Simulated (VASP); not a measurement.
Wanted: the native input for a VASP 6.6.1 run.

| Property | Result |
| --- | --- |
| Task | single point |
| Functional | PBE |
| Potentials or basis | VASP PAW PBE potentials, release 64 (Pb_d, Se) |
| Cutoff | 500 eV |
| k mesh | 8 × 8 × 8 |
| Occupations | fermi-dirac, width 0.02 eV |
| Spin | no spin polarisation |
| Dipole correction | no |
| Further INCAR settings | ALGO = Normal; EDIFF = 1e-06; NBANDS = 17 |

The structure of PbSe lies in POSCAR:

```
PbSe
1.0
    0.0000000000      3.0346949060      3.0696893648
    3.0696893648      0.0000000000      3.0696893648
    3.0696893648      3.0346949060      0.0000000000
Pb Se
1 1
Direct
    0.0000000000      0.0000000000      0.0000000000
    0.5000000000      0.5000000000      0.5000000000
```

This cell differs from its parent crystal: uniaxial y strain -1.1%.

These files were run (other wordings do the same):

INCAR

```
SYSTEM = PbSe
PREC = Accurate ; ENCUT = 500
EDIFF = 1E-6 ; ISMEAR = -1
SIGMA = 0.02 ; LREAL = .FALSE.
LASPH = .TRUE. ; NELM = 120
ALGO = Normal ; ISIF = 2
LWAVE = .FALSE. ; LCHARG = .FALSE.
GGA = PE ; NBANDS = 17
GGA_COMPAT = .FALSE.
```

KPOINTS

```
regular mesh
0
G
  8 8 8
  0 0 0
```

Potentials or basis: VASP PAW PBE potentials, release 64 (Pb_d, Se).

Run with:

```bash
$ cat potpaw_PBE.64/Pb_d/POTCAR potpaw_PBE.64/Se/POTCAR > POTCAR
$ mpirun -np 1 vasp_std > vasp.out
```

Results of the run:

| Quantity | Value |
| --- | --- |
| Pressure | 2.6 GPa |
| Band gap on the k mesh | 0.28 eV |

Caveat: the cell differs from its parent crystal (uniaxial y strain -1.1%); spin-orbit coupling is left out, which moves the levels of the heavy elements.

Wall time 33 s on 1 thread of AMD EPYC 7R43 64-Core Processor (Zen 3), with other jobs on the host, peak memory 0.17 GiB.
